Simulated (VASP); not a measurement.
Crystal: WSe2.

```
CELL_PARAMETERS angstrom
3.24993 0.00000 0.00000
-1.62496 2.81452 0.00000
0.00000 0.00000 12.82612
ATOMIC_POSITIONS crystal
W 0.66597 0.33403 0.75000
W 0.33403 0.66597 0.25000
Se 0.33384 0.66595 0.88257
Se 0.66595 0.33384 0.38257
Se 0.33405 0.66616 0.61743
Se 0.66616 0.33405 0.11743
```

Base run:

```yaml
Program: VASP 6.6.1
Functional: r2SCAN
Potentials_or_basis: VASP PAW PBE potentials, release 64 (W_sv, Se)
Cutoff: 550 eV
k_mesh: 3 × 3 × 1, shifted
Occupations: fermi-dirac, width 0.01 eV
Spin: no spin polarisation
```

Its results: band gap on the k mesh 1.81 eV (least direct gap 2.25 eV); pressure 3.4 GPa; largest force 0.308 eV/Å.

**Question.** The run is repeated on the same cell with these changes: functional from r2SCAN to PBE; cutoff from 550 eV to 500 eV; k mesh from 3 × 3 × 1, shifted to 6 × 6 × 2, shifted. What comes out?

**Answer.** Band gap on the k mesh 1.36 eV (least direct gap 2.05 eV); pressure 5.4 GPa; largest force 0.136 eV/Å.

Several settings changed at once.

Caveats: the cell stands under pressure; spin-orbit coupling is left out, which moves the levels of the heavy elements; a shifted mesh leaves out Γ, where band edges can lie; the PAW data sets were made with another functional, which shifts forces and pressure a little (at least some runs).

A k mesh can miss the band edges.

Wall time of the runs with 6 atoms in the input: PBE single point, 5.7 min; r2SCAN single point, 15 min. They ran on one MPI rank of Intel Xeon 8259CL. Launch command: `mpirun -np 1 vasp_std > vasp.out`. Each time covers all that its run computed. The hosts were shared with other jobs.
